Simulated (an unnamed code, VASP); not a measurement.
## Two plane-wave programs on Ga4SbAs3

```
CELL_PARAMETERS angstrom
5.87781 0.00000 0.00000
0.00000 5.87781 0.00000
0.00000 0.00000 5.87781
ATOMIC_POSITIONS crystal
Ga 0.24197 0.75803 0.75803
Ga 0.24197 0.24197 0.24197
Ga 0.75803 0.75803 0.24197
Ga 0.75803 0.24197 0.75803
Sb 0.50000 0.50000 0.50000
As 0.00000 0.50000 0.00000
As 0.00000 0.00000 0.50000
As 0.50000 0.00000 0.00000
```

Alike in both runs: functional PBE; k mesh 4 × 4 × 4; occupations gaussian, width 0.1 eV; no spin polarisation.

The unnamed code relaxed the structure, and its values are those at the end. VASP's run is a single point on that final structure, the one shown.

|  | VASP | unnamed code |
| --- | --- | --- |
| version | VASP 6.6.1 | unnamed code |
| potentials or method | VASP PAW PBE potentials, release 64 (Ga_d, Sb, As) | scalar-relativistic, plane waves, PAW |
| plane-wave cutoff (eV) | 520 | 420 |
| valence electrons in the cell | 72 | 112 |

|  | VASP | unnamed code | unnamed code less VASP |
| --- | --- | --- | --- |
| gap on the k mesh at the Fermi level (eV) | none | none | - |
| pressure (GPa) | -0.1 | -0.2 | -0.14 |
| rms of the force components (eV/Å) | 0.010 | 0.012 | +0.0016 |

A gap of «none» marks a metal or a gap that the smearing closes. VASP's potentials hold 72 valence electrons a cell and the unnamed code's 112, so a difference there can come from the potentials and not from the codes.

Spin-orbit coupling is off throughout.

Cost of the runs:

- unnamed code: 25 s of wall time on 1 thread of an Intel Xeon 6975P-C (Granite Rapids), started by `dft run input.yaml --threads 1 --pin off --max-ram 2560MiB --backend cpu --events-out ev --progress --plain --runs-dir out`.

Each time is that of a single run on a host shared with other jobs, which can slow it. The unnamed code's time covers its whole relaxation, of 4 steps. The unnamed code was a development build. These times show the scale of the cost.
